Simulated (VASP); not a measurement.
Set up this calculation in VASP 6.6.1, as the native input.

- Task: single point
- Functional: PBE
- Dispersion: D3(BJ)
- Potentials or basis: VASP PAW PBE potentials, release 64 (Zn, Se)
- Cutoff: 400 eV
- k mesh: 9 × 9 × 1
- Occupations: gaussian, width 0.02 eV
- Spin: no spin polarisation
- Dipole correction: yes
- Further INCAR settings: ALGO = Normal; EDIFF = 1e-06; NBANDS = 16; NELMDL = -8

The structure of ZnSe lies in POSCAR:

```
ZnSe
1.0
    4.2030000000      0.0000000000      0.0000000000
   -2.1015000000      3.6399047721      0.0000000000
    0.0000000000      0.0000000000     28.0000000000
Zn Se
1 1
Direct
    0.3333333333      0.6666666667      0.5000000000
    0.6666666667      0.3333333333      0.5000000000
```

The input as run:

INCAR

```
PREC = Accurate
ENCUT = 400
EDIFF = 1E-6
ISMEAR = 0
SIGMA = 0.02
LREAL = F
LASPH = T
NELM = 120
ALGO = Normal
ISIF = 2
LWAVE = F
LCHARG = F
LDIPOL = T
IDIPOL = 3
DIPOL = 0.5 0.5 0.500
GGA = PE
IVDW = 12
NBANDS = 16
GGA_COMPAT = F
NELMDL = -8
```

KPOINTS

```
Automatic mesh
0
Gamma
  9 9 1
```

Potentials or basis: VASP PAW PBE potentials, release 64 (Zn, Se).

Run with:

```bash
$ cat potpaw_PBE.64/Zn/POTCAR potpaw_PBE.64/Se/POTCAR > POTCAR
$ mpirun -np 1 vasp_std > vasp.out
```

It gave:

```json
{"Band gap on the k mesh": "1.28 eV (least direct gap 1.49 eV)", "Dispersion energy per atom": "-0.125 eV"}
```

Run time: 3.2 min on 1 thread of Intel Xeon 8259CL, on a shared host, peak memory 0.4 GiB.
